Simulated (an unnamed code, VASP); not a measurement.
One calculation of AlN, two programs

INCAR

```
ALGO     = Normal         # electronic algorithm
EDIFF    = 1E-6           # SCF threshold, eV
ENCUT    = 520            # plane-wave cutoff, eV
GGA      = PS             # functional
ISIF     = 2              # what is computed and relaxed
ISMEAR   = 0              # smearing method
LASPH    = True           # aspherical terms in the spheres
LCHARG   = False          # write CHGCAR
LREAL    = False          # projectors in reciprocal space
LWAVE    = False          # write WAVECAR
NBANDS   = 26             # bands
NELM     = 60             # most SCF steps
PREC     = Accurate       # precision mode
SIGMA    = 0.05           # smearing width, eV
```

The input KPOINTS:

```
k-points
0
Gamma
  8 8 8
```

POSCAR

```
AlN
1.0
   -3.1135599857      0.0000000000      0.0000000000
    0.0000000000      5.3928440876      0.0000000000
    1.5567799928     -2.6964220438     -4.9833504711
Al N
4 4
Direct
    1.0048982356      0.3313751049      0.9984910843
    0.5048982356      0.8313751049      0.9984910843
    0.2435928488      0.9171159795      0.4984910843
    0.7435928488      0.4171159795      0.4984910843
    0.8032038932      0.1389912029      0.6165078030
    0.3032038932      0.6389912029      0.6165078030
    0.0633039098      0.7275166000      0.1165078030
    0.5633039098      0.2275166000      0.1165078030
```

Input for the unnamed code:

```yaml
crystal:
  lattice:
    - [-3.1135599857, 0.0, 0.0]
    - [0.0, 5.3928440876, 0.0]
    - [1.5567799928, -2.6964220438, -4.9833504711]
  atoms:
    - { symbol: Al, position: [1.0048982356, 0.3313751049, 0.9984910843] }
    - { symbol: Al, position: [0.5048982356, 0.8313751049, 0.9984910843] }
    - { symbol: Al, position: [0.2435928488, 0.9171159795, 0.4984910843] }
    - { symbol: Al, position: [0.7435928488, 0.4171159795, 0.4984910843] }
    - { symbol: "N", position: [0.8032038932, 0.1389912029, 0.616507803] }
    - { symbol: "N", position: [0.3032038932, 0.6389912029, 0.616507803] }
    - { symbol: "N", position: [0.0633039098, 0.7275166, 0.116507803] }
    - { symbol: "N", position: [0.5633039098, 0.2275166, 0.116507803] }
basis:
  ecutwfc: 520.0
kpoints:
  mp_grid: { grid: [8, 8, 8] }
hamiltonian:
  xc: pbesol
  pseudopotentials: { kind: paw, paw: { folder: soft_1 } }
scf:
  occupations: { method: gaussian, width: 0.05 }
output:
  forces: true
  stress: true
  eigenvalues: true
```

Change from the starting cell: mode 4 frozen in at -0.018 Å and mode 15 at -0.014 Å (largest displacements).

Alike in both runs: task single point; functional PBEsol; k mesh 8 × 8 × 8; occupations gaussian, width 0.05 eV; no spin polarisation.

```csv
,VASP,unnamed code
version,VASP 6.6.1,unnamed code
potentials or method,"VASP PAW PBE potentials, release 64 (Al, N)","scalar-relativistic, plane waves, PAW"
plane-wave cutoff (eV),520,520
valence electrons in the cell,32,32
```

|  | VASP | unnamed code | unnamed code less VASP |
| --- | --- | --- | --- |
| gap on the k mesh at the Fermi level (eV) | 4.11 | 4.09 | -0.016 |
| least direct gap on the mesh (eV) | 4.11 | 4.09 | -0.016 |
| pressure (GPa) | 0.1 | 0.1 | -0.02 |
| traceless stress, the component that is largest in VASP (GPa) | 1.56 | 1.54 | -0.023 |
| rms of the force components (eV/Å) | 0.170 | 0.168 | -0.0015 |

VASP's potentials were made for PBE, not for PBEsol, and the unnamed code warns of the same on its side. Atom by atom the forces differ by 0.001 eV/Å (rms over components).

Cost of the runs:

|  | unnamed code | VASP |
| --- | --- | --- |
| wall time | 15 s | not given |
| run on | 2 threads | 1 core |
| processor | Arm Neoverse V1 | AMD EPYC 9R45 (Zen 5) |
| launch command | `dft run input.yaml --threads 2 --pin off --max-ram 4096MiB --backend cpu --events-out ev --progress --plain --runs-dir out` | `mpirun -np 1 vasp_std > vasp.out` |

Each run was timed once on a shared host, so it is rough. A time includes anything else that the run computed. The unnamed code was a development build.
